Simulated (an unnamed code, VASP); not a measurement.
**Two plane-wave programs on K**

```
K
1.0
     0.00000    2.52400    2.52400
     2.52400    0.00000    2.52400
     2.52400    2.52400    0.00000
K
1
Direct
  0.00000 0.00000 0.00000
```

Alike in both runs: task relaxation of cell and atoms; functional LDA; k mesh 18 × 18 × 18; occupations fermi-dirac, width 0.1 eV; no spin polarisation.

```csv
,VASP,unnamed code
version,VASP 6.6.1,unnamed code
potentials or method,"VASP PAW LDA potentials, release 64 (K_sv)","PAW with the unnamed code's default frozen-core files, scalar-relativistic"
plane-wave cutoff (eV),600,420
valence electrons in the cell,9,9
```

```csv
,VASP,unnamed code,unnamed code less VASP
relaxed volume (Å³/atom),64.05,64.39,+0.347
relaxed cell length with the largest relative difference (Å),4.491,4.499,+0.0081
```

LDA's correlation is that of Perdew and Zunger in VASP and of Perdew and Wang (1992) in the unnamed code.

Noted on VASP's run: the volume moved by over 15 %.

Cost of the runs:

|  | VASP | unnamed code |
| --- | --- | --- |
| wall time | not given | 33 s |
| run on | 1 core | 1 thread |
| processor | Intel Xeon Platinum 8375C (Ice Lake) | Arm Neoverse V1 |
| launch command | `mpirun -np 1 vasp_std > vasp.out` | `dft run input.yaml --threads 1 --pin off --max-ram 3072MiB --backend cpu --events-out ev --progress --plain --runs-dir out` |

Each run was timed once on a shared host, so it is rough. The unnamed code's time covers its whole relaxation, of 10 steps. The unnamed code was a development build.
